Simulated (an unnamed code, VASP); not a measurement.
## Al2O3 in VASP and in the unnamed code

```
CELL_PARAMETERS angstrom
2.36435 1.36506 4.29655
-2.36435 1.36506 4.29655
0.00000 -2.73012 4.29655
ATOMIC_POSITIONS crystal
Al 0.35198 0.35198 0.35198
Al 0.14802 0.14802 0.14802
Al 0.64802 0.64802 0.64802
Al 0.85198 0.85198 0.85198
O 0.55583 0.94417 0.25000
O 0.25000 0.55583 0.94417
O 0.94417 0.25000 0.55583
O 0.44417 0.05583 0.75000
O 0.75000 0.44417 0.05583
O 0.05583 0.75000 0.44417
```

Alike in both runs: functional LDA; k mesh 6 × 6 × 6; occupations gaussian, width 0.02 eV; no spin polarisation.

The unnamed code relaxed the structure, and its values are those at the end. VASP's run is a single point on that final structure, the one shown.

|  | VASP | unnamed code |
| --- | --- | --- |
| version | VASP 6.6.1 | unnamed code |
| potentials or method | VASP PAW LDA potentials, release 64 (Al, O) | scalar-relativistic, plane waves, PAW |
| plane-wave cutoff (eV) | 600 | 420 |
| valence electrons in the cell | 48 | 48 |

```tsv
	VASP	unnamed code	unnamed code less VASP
gap on the k mesh at the Fermi level (eV)	6.45	6.44	-0.008
least direct gap on the mesh (eV)	6.45	6.44	-0.008
pressure (GPa)	0.5	0.0	-0.53
```

The unnamed code warns that its potentials were made for another functional, while VASP's fit it. LDA's correlation is that of Perdew and Zunger in VASP and of Perdew and Wang (1992) in the unnamed code.

Run times:

|  | VASP | unnamed code |
| --- | --- | --- |
| wall time | not given | 9.1 s |
| run on | 1 core | 8 threads |
| processor | Intel Xeon 8259CL | Intel Xeon Platinum 8259CL (Skylake/Cascade Lake) |
| launch command | `mpirun -np 1 vasp_std > vasp.out` | `dft run input.yaml --threads 8 --pin off --max-ram 24576MiB --backend cpu --events-out ev --progress --plain --runs-dir out` |

Each run was timed once on a shared host, so it is rough. The unnamed code's time covers its whole relaxation, of 8 steps. The unnamed code was a development build.
